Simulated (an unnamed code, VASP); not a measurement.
B in VASP and in the unnamed code

File INCAR:

```
SYSTEM = B
PREC = Accurate
ENCUT = 500
EDIFF = 1E-6
ISMEAR = -1
SIGMA = 0.1
LREAL = .FALSE.
LASPH = .TRUE.
NELM = 120
ALGO = Normal
ISIF = 2
LWAVE = .FALSE.
LCHARG = .FALSE.
GGA = PS
NBANDS = 10
GGA_COMPAT = .FALSE.
```

File KPOINTS:

```
regular mesh
0
G
  23 23 5
  0 0 0
```

The input POSCAR:

```
B
1.0
    1.7098405110      0.0000000000      0.0000000000
   -0.8549202555      1.4807653189      0.0000000000
    0.0000000000      0.0000000000      7.1685426072
B
2
Direct
    0.3333333333      0.6666666667      0.2500000000
    0.6666666667      0.3333333333      0.7500000000
```

Input for the unnamed code:

```yaml
crystal:
  lattice:
    - [1.709840511, 0.0, 0.0]
    - [-0.8549202555, 1.4807653189, 0.0]
    - [0.0, 0.0, 7.1685426072]
  atoms:
    - { symbol: B, position: [0.3333333333, 0.6666666667, 0.25] }
    - { symbol: B, position: [0.6666666667, 0.3333333333, 0.75] }
hamiltonian:
  xc: pbesol
  pseudopotentials:
    kind: paw
    paw:
      B: "pseudopotentials/B.paw"
basis:
  ecutwfc: 420
  fft_grid_basis: typed
kpoints:
  mp_grid: { grid: [23, 23, 5], shift: [0, 0, 0] }
magnetization:
  spin_polarized: false
scf:
  occupations: { method: fermi_dirac, width: 0.1 }
  lower_state_search: "off"
output:
  stress: true
```

Alike in both runs: task single point; functional PBEsol; k mesh 23 × 23 × 5; occupations fermi-dirac, width 0.1 eV; no spin polarisation.

```csv
,VASP,unnamed code
version,VASP 6.6.1,unnamed code
potentials or method,"VASP PAW PBE potentials, release 64 (B)","plane waves (420 eV) with PAW, scalar-relativistic"
plane-wave cutoff (eV),500,420
valence electrons in the cell,6,6
```

```tsv
	VASP	unnamed code	unnamed code less VASP
pressure (GPa)	-0.9	-1.1	-0.21
traceless stress, the component that is largest in VASP (GPa)	0.37	0.66	+0.293
```

VASP's potentials were made for PBE, not for PBEsol, and the unnamed code warns of the same on its side.
